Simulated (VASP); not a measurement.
# BiSe4 (Pm-3m) in VASP: relaxation of cell and atoms with PBE

Aim: the relaxation of cell and atoms of BiSe4 with PBE.

Everything below comes from runs of VASP 6.6.1. Logs are shortened: lines on timing, memory, paths and dates and some standing lists are left out, and cuts for length are marked.

### Step 1. The cell of the first run

Symmetry: Pm-3m, No. 221, cubic system. The conventional cell has a = 5.270 Å, b = 5.270 Å, c = 5.270 Å, α = 90.00°, β = 90.00°, γ = 90.00°. Within 3.5 Å of Bi (site symmetry m-3m) lie 6 Se at 2.64 Å. Within 4.9 Å of Se (site symmetry m-3m) lie 12 Se at 3.73 Å and 8 Bi at 4.56 Å. Within 3.5 Å of Se (site symmetry 4/mmm) lie 2 Bi at 2.64 Å.

The cell was generated, and may not be a known phase.

### Step 2. Relaxation of cell and atoms, PBE

INCAR

```
ALGO = Normal
EDIFF = 1E-7
EDIFFG = -0.08
ENCUT = 500
GGA = PE
GGA_COMPAT = False
IBRION = 2
ISIF = 3
ISMEAR = 0
LASPH = True
LCHARG = False
LREAL = False
LWAVE = False
NELM = 120
NELMIN = 4
NSW = 36
PREC = Accurate
SIGMA = 0.2
```

KPOINTS

```
k-points
0
Gamma
  3 3 3
```

POSCAR

```
BiSe4
1.0
    5.2700434900      0.0000000000      0.0000000000
    0.0000000000      5.2700434900      0.0000000000
    0.0000000000      0.0000000000      5.2700434900
Bi Se
1 4
Direct
    0.5000000000      0.5000000000      0.5000000000
    0.0000000000      0.0000000000      0.0000000000
    0.5000000000      0.5000000000      0.0000000000
    0.5000000000      0.0000000000      0.5000000000
    0.0000000000      0.5000000000      0.5000000000
```

Potentials or basis: VASP PAW PBE potentials, release 64 (Bi_d, Se).

Run with:

```console
$ cat potpaw_PBE.64/Bi_d/POTCAR potpaw_PBE.64/Se/POTCAR > POTCAR
$ mpirun -np 1 vasp_std > vasp.out
```

OUTCAR:

```text
EDIFF = 1E-7
   EDIFFG = -0.08
   ENCUT = 500
   GGA = PE
   IBRION = 2
   ISIF = 3
   ISMEAR = 0
   LASPH = True
   LREAL = False
   NELM = 120
   NELMIN = 4
   NSW = 36
   PREC = Accurate

 ion  position               nearest neighbor table
   1  0.500  0.500  0.500-   3 2.64   4 2.64   5 2.64   3 2.64   4 2.64   5 2.64
   2  0.000  0.000  0.000-
   3  0.500  0.500  0.000-   1 2.64   1 2.64
   4  0.500  0.000  0.500-   1 2.64   1 2.64
   5  0.000  0.500  0.500-   1 2.64   1 2.64

  LATTYP: Found a simple cubic cell.
 ALAT       =     5.2700434900

  Lattice vectors:

 A1 = (   5.2700434900,   0.0000000000,   0.0000000000)
 A2 = (   0.0000000000,   5.2700434900,   0.0000000000)
 A3 = (   0.0000000000,   0.0000000000,   5.2700434900)

Analysis of symmetry for initial positions (statically):
=====================================================================
 Subroutine PRICEL returns:
 Original cell was already a primitive cell.

 Routine SETGRP: Setting up the symmetry group for a
 simple cubic supercell.

 Subroutine GETGRP returns: Found 48 space group operations
 (whereof 48 operations were pure point group operations)
 out of a pool of 48 trial point group operations.

The static configuration has the point symmetry O_h .

Analysis of symmetry for dynamics (positions and initial velocities):
=====================================================================
 Subroutine PRICEL returns:
 Original cell was already a primitive cell.

 Routine SETGRP: Setting up the symmetry group for a
 simple cubic supercell.

 Subroutine GETGRP returns: Found 48 space group operations
 (whereof 48 operations were pure point group operations)
 out of a pool of 48 trial point group operations.

The dynamic configuration has the point symmetry O_h .

 Subroutine INISYM returns: Found 48 space group operations
 (whereof 48 operations are pure point group operations),
 and found     1 'primitive' translations

----------------------------------------------------------------------------------------

                                     Primitive cell

  volume of cell :     146.3668

  direct lattice vectors                    reciprocal lattice vectors
     5.270043490  0.000000000  0.000000000     0.189751755  0.000000000  0.000000000
     0.000000000  5.270043490  0.000000000     0.000000000  0.189751755  0.000000000
     0.000000000  0.000000000  5.270043490     0.000000000  0.000000000  0.189751755

  length of vectors
     5.270043490  5.270043490  5.270043490     0.189751755  0.189751755  0.189751755

  position of ions in fractional coordinates (direct lattice)
     0.500000000  0.500000000  0.500000000
     0.000000000  0.000000000  0.000000000
     0.500000000  0.500000000  0.000000000
     0.500000000  0.000000000  0.500000000
     0.000000000  0.500000000  0.500000000

  ion indices of the primitive-cell ions
   primitive index   ion index
                 1           1
                 2           2
                 3           3
                 4           4
                 5           5

----------------------------------------------------------------------------------------

 KPOINTS: k-points

Automatic generation of k-mesh.
 Grid dimensions read from file:
 generate k-points for:    3    3    3

 Generating k-lattice:

  Cartesian coordinates                     Fractional coordinates (reciprocal lattice)
     0.063250585  0.000000000  0.000000000     0.333333333  0.000000000  0.000000000
     0.000000000  0.063250585  0.000000000     0.000000000  0.333333333  0.000000000
     0.000000000  0.000000000  0.063250585     0.000000000  0.000000000  0.333333333

  Length of vectors
     0.063250585  0.063250585  0.063250585

  Shift w.r.t. Gamma in fractional coordinates (k-lattice)
     0.000000000  0.000000000  0.000000000

 Subroutine IBZKPT returns following result:
 ===========================================

 Found      4 irreducible k-points:

 Following reciprocal coordinates:
            Coordinates               Weight
  0.000000  0.000000  0.000000      1.000000
  0.333333  0.000000  0.000000      6.000000
  0.333333  0.333333  0.000000     12.000000
  0.333333  0.333333  0.333333      8.000000
   k-points           NKPTS =      4   k-points in BZ     NKDIM =      4   number of bands    NBANDS=     23
   number of dos      NEDOS =    301   number of ions     NIONS =      5
   total plane-waves  NPLWV =  64000
   dimension x,y,z NGX =    40 NGY =   40 NGZ =   40
   dimension x,y,z NGXF=    80 NGYF=   80 NGZF=   80
   ions per type =               1   4
   NGX,Y,Z   is equivalent  to a cutoff of  12.62, 12.62, 12.62 a.u.
   NGXF,Y,Z  is equivalent  to a cutoff of  25.24, 25.24, 25.24 a.u.
 SYSTEM =  unknown system
   PREC   = accura    normal or accurate (medium, high low for compatibility)
   ISTART =      0    job   : 0-new  1-cont  2-samecut
   ICHARG =      2    charge: 1-file 2-atom 10-const
   ISPIN  =      1    spin polarized calculation?
   LNONCOLLINEAR =      F non collinear calculations
   LSORBIT =      F    spin-orbit coupling
   LASPH  =      T    aspherical Exc in radial PAW
   ENCUT  =  500.0 eV  36.75 Ry    6.06 a.u.   9.61  9.61  9.61*2*pi/ulx,y,z
   NELM   =    120;   NELMIN=  4; NELMDL= -5     # of ELM steps
   EDIFF  = 0.1E-06   stopping-criterion for ELM
   LREAL  =      F    real-space projection
   EDIFFG = -.8E-01   stopping-criterion for IOM
   NSW    =     36    number of steps for IOM
   IBRION =      2    ionic relax: 0-MD 1-quasi-New 2-CG
   NFREE  =      1    steps in history (QN), initial steepest desc. (CG)
   ISIF   =      3    stress and relaxation
   ISYM   =      2    0-nonsym 1-usesym 2-fastsym
   POTIM  = 0.5000    time-step for ionic-motion
   TEBEG  =    0.0;   TEEND  =   0.0 temperature during run
   PSTRESS=    0.0 pullay stress
   NELECT =      39.0000    total number of electrons
   NUPDOWN=      -1.0000    fix difference up-down
   EMIN   =  10.00;   EMAX   =-10.00  energy-range for DOS
   EFERMI =   0.00;   METHOD = LEGACY
   ISMEAR =     0;   SIGMA  =   0.20  broadening in eV -4-tet -1-fermi 0-gaus
   EFERMI_NEDOS =   21; number of points for ismear=-14 and -15
   IALGO  =     38    algorithm
   IMIX   =      4    mixing-type and parameters
     AMIX     =   0.40;   BMIX     =  1.00
     AMIX_MAG =   1.60;   BMIX_MAG =  1.00
  volume/ion in A,a.u.               =      29.27       197.55
  Fermi-wavevector in a.u.,A,eV,Ry     =   1.053454  1.990739 15.099269  1.109765
  Thomas-Fermi vector in A             =   2.188576
   LORBIT       =      0    0 simple, 1 ext, 2 COOP (PROOUT), +10 PAW based schemes
   GGA     = PE    functional components
   LHFCALC =     F    Hartree Fock is set to
   AEXX    =    0.0000 exact exchange contribution
   IVDW    =     0    specifies the selected vdW correction
   LEPSILON=     F    determine dielectric tensor
   LRPA    =     F    only Hartree local field effects (RPA)
 conjugate gradient relaxation of ions
 non-spin polarized calculation
 Gauss-broadening in eV      SIGMA  =   0.20
  energy-cutoff  :      500.00
  volume of cell :      146.37
 maximum number of plane-waves:      3743
 NGX is ok and might be reduce to    40

--------------------------------------- Ionic step        1  -------------------------------------------

 number of electron      38.9999996 magnetization

 Free energy of the ion-electron system (eV)
  ---------------------------------------------------
  ext. energy  EPLUGINS =         0.00000000
  ---------------------------------------------------
  free energy    TOTEN  =       -13.66012494 eV

  energy without entropy =      -13.51051692  energy(sigma->0) =      -13.58532093

------------------------ aborting loop because EDIFF is reached ----------------------------------------

  FORCE on cell =-STRESS in cart. coord.  units (eV):
  Direction    XX          YY          ZZ          XY          YZ          ZX
  --------------------------------------------------------------------------------------
  -------------------------------------------------------------------------------------
  Total        5.3783431      5.3783431      5.3783431      0.0000000      0.0000000     -0.0000000
  in kB       58.8730435     58.8730435     58.8730435      0.0000000      0.0000000     -0.0000000
  external PRESSURE =      58.8730435 kB  Pullay stress =       0.0000000 kB

 VOLUME and BASIS-vectors are now :
 -----------------------------------------------------------------------------
  energy-cutoff  :      500.00
  volume of cell :      146.37
      direct lattice vectors                 reciprocal lattice vectors
     5.270043490  0.000000000  0.000000000     0.189751755  0.000000000  0.000000000
     0.000000000  5.270043490  0.000000000     0.000000000  0.189751755  0.000000000
     0.000000000  0.000000000  5.270043490     0.000000000  0.000000000  0.189751755

 POSITION                                       TOTAL-FORCE (eV/Angst)
 -----------------------------------------------------------------------------------
      2.63502      2.63502      2.63502         0.000000      0.000000      0.000000
      0.00000      0.00000      0.00000         0.000000      0.000000      0.000000
      2.63502      2.63502      0.00000         0.000000      0.000000      0.000000
      2.63502      0.00000      2.63502         0.000000      0.000000      0.000000
      0.00000      2.63502      2.63502         0.000000      0.000000      0.000000
 -----------------------------------------------------------------------------------
    total drift:                               -0.000000      0.000000     -0.000000

  FREE ENERGIE OF THE ION-ELECTRON SYSTEM (eV)
  ---------------------------------------------------
  free  energy   TOTEN  =       -13.6601249433 eV
[... 26 lines left out ...]
 POSITION                                       TOTAL-FORCE (eV/Angst)
 -----------------------------------------------------------------------------------
      2.77176      2.77176      2.77176         0.000000     -0.000000      0.000000
      0.00000      0.00000      0.00000        -0.000000      0.000000      0.000000
      2.77176      2.77176     -0.00000        -0.000000      0.000000      0.000000
      2.77176      0.00000      2.77176        -0.000000      0.000000      0.000000
      0.00000      2.77176      2.77176        -0.000000      0.000000      0.000000
 -----------------------------------------------------------------------------------
    total drift:                               -0.000000      0.000000     -0.000000

  FREE ENERGIE OF THE ION-ELECTRON SYSTEM (eV)
  ---------------------------------------------------
  free  energy   TOTEN  =       -13.9988845726 eV

  energy  without entropy=      -13.7864694793  energy(sigma->0) =      -13.89267703

--------------------------------------- Ionic step        3  -------------------------------------------

 number of electron      38.9999998 magnetization

 Free energy of the ion-electron system (eV)
  ---------------------------------------------------
  ext. energy  EPLUGINS =         0.00000000
  ---------------------------------------------------
  free energy    TOTEN  =       -14.00366849 eV

  energy without entropy =      -13.80007400  energy(sigma->0) =      -13.90187125

 E-fermi :   1.3928     XC(G=0):  -8.4343

 val. band max:        1.3147119250   @ k =   0.3333   0.3333   0.0000
 cond. band min:       1.4807789862   @ k =   0.3333   0.3333   0.3333
 fundamental gap:      0.1660670612
 Fermi energy:         1.3928494441

 k-point     1 :       0.0000    0.0000    0.0000
  band No.  band energies     occupation
      1     -21.1329      2.00000
      2     -21.1329      2.00000
      3     -21.0471      2.00000
      4     -21.0471      2.00000
      5     -21.0471      2.00000
      6     -12.3362      2.00000
[... 15 lines left out ...]
     22       1.8949      0.00039
     23       7.0184      0.00000

 k-point     2 :       0.3333    0.0000    0.0000
  band No.  band energies     occupation
      1     -21.1329      2.00000
      2     -21.1267      2.00000
      3     -21.0476      2.00000
      4     -21.0476      2.00000
      5     -21.0471      2.00000
      6     -12.0581      2.00000
[... 80 lines left out ...]
 VOLUME and BASIS-vectors are now :
 -----------------------------------------------------------------------------
  energy-cutoff  :      500.00
  volume of cell :      167.37
      direct lattice vectors                 reciprocal lattice vectors
     5.510965567  0.000000000 -0.000000000     0.181456405 -0.000000000  0.000000000
     0.000000000  5.510965567  0.000000000    -0.000000000  0.181456405 -0.000000000
     0.000000000  0.000000000  5.510965567     0.000000000 -0.000000000  0.181456405

 POSITION                                       TOTAL-FORCE (eV/Angst)
 -----------------------------------------------------------------------------------
      2.75548      2.75548      2.75548         0.000000     -0.000000      0.000000
      0.00000      0.00000      0.00000        -0.000000      0.000000      0.000000
      2.75548      2.75548     -0.00000        -0.000000      0.000000      0.000000
      2.75548      0.00000      2.75548        -0.000000      0.000000      0.000000
      0.00000      2.75548      2.75548        -0.000000      0.000000      0.000000
 -----------------------------------------------------------------------------------
    total drift:                               -0.000000      0.000000     -0.000000

  FREE ENERGIE OF THE ION-ELECTRON SYSTEM (eV)
  ---------------------------------------------------
  free  energy   TOTEN  =       -14.0036684886 eV

  energy  without entropy=      -13.8000740040  energy(sigma->0) =      -13.90187125

 reached required accuracy - stopping structural energy minimisation
```

It took 2.4 min on 1 thread of Intel Xeon 8481C, shared host; peak memory 0.24 GiB.

What came out:

```
Free energy                           : -14.0037 eV
Relaxed volume                        : 33.47 Å³/atom
Relaxed cell                          : a = 5.511 Å, b = 5.511 Å, c = 5.511 Å, α = 90.00°, β = 90.00°, γ = 90.00°
Space group after relaxing (to 0.1 Å) : Pm-3m (No. 221)
Energy gained by relaxing             : 68.7 meV/atom
Ionic steps                           : 3
Pressure after relaxing               : 0.0 GPa
Band gap on the k mesh                : zero (an odd number of electrons rules out a gap without spin polarisation)
```

The path:
```csv
step,energy change (eV),largest force (eV/Å),pressure (GPa),volume (Å³)
1,0.0000,0.0000,5.89,146.37
2,-0.3388,0.0000,-0.53,170.36
3,-0.3435,0.0000,0.02,167.37
```

Final structure:
```xyz
5
Lattice="5.5110 0.0000 0.0000 0.0000 5.5110 0.0000 0.0000 0.0000 5.5110" Properties=species:S:1:pos:R:3 pbc="T T T"
Bi    2.7555    2.7555    2.7555
Se    0.0000    0.0000    0.0000
Se    2.7555    2.7555    0.0000
Se    2.7555    0.0000    2.7555
Se    0.0000    2.7555    2.7555
```

Levels at points of the mesh, in eV from the Fermi level:
```tsv
k point	band 15	band 16	band 17	band 18	band 19	band 20	band 21	band 22	band 23
(0.00, 0.00, 0.00)	-1.30	-1.30	-0.54	-0.54	-0.54	0.50	0.50	0.50	5.63
```

Caveat: the k points lie up to 0.38 Å⁻¹ apart in the final cell, too coarse for converged energies and pressures of a metal; spin-orbit coupling is left out, which moves the levels of the heavy elements; an odd number of electrons without spin polarisation forces a metal; a magnetic or distorted state may lie lower.

The gap in the log of VASP goes by the Fermi energy; the results here count the filled bands.